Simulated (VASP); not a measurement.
A run of VASP 6.6.1 is set up as follows.

Contents of INCAR:

```
ALGO = Normal
EDIFF = 1E-6
ENCUT = 840
GGA = PE
GGA_COMPAT = F
ISIF = 2
ISMEAR = 0
LASPH = T
LCHARG = F
LREAL = F
LWAVE = F
NBANDS = 45
NELM = 120
PREC = Accurate
SIGMA = 0.1
```

File KPOINTS:

```
k-points
0
Gamma
  4 4 4
```

The input POSCAR:

```
MgZn3O4
1.0
    4.5982569100      0.0000000000      0.0000000000
    0.0000000000      4.5982569100      0.0000000000
    0.0000000000      0.0000000000      4.5982569100
Mg Zn O
1 3 4
Direct
    0.0000000000      0.0000000000      0.0000000000
    0.5000000000      0.0000000000      0.5000000000
    0.5000000000      0.5000000000      0.0000000000
    0.0000000000      0.5000000000      0.5000000000
    0.2500000000      0.7500000000      0.7500000000
    0.2500000000      0.2500000000      0.2500000000
    0.7500000000      0.7500000000      0.2500000000
    0.7500000000      0.2500000000      0.7500000000
```

Potentials or basis: VASP PAW PBE potentials, release 64 (Mg_sv, Zn, O).

Run with:

```sh
$ cat potpaw_PBE.64/Mg_sv/POTCAR potpaw_PBE.64/Zn/POTCAR potpaw_PBE.64/O/POTCAR > POTCAR
$ mpirun -np 1 vasp_std > vasp.out
```

Task: Predict the band gap on the k mesh.

Result: 1.28 eV.

Task: What does it give for the pressure?

Result: 2.1 GPa.

The PBE single point behind this (8 atoms in its input) needed 50 s on one MPI rank of Intel Xeon 6975P-C (Granite Rapids). The host was shared with other jobs, which can slow a run.
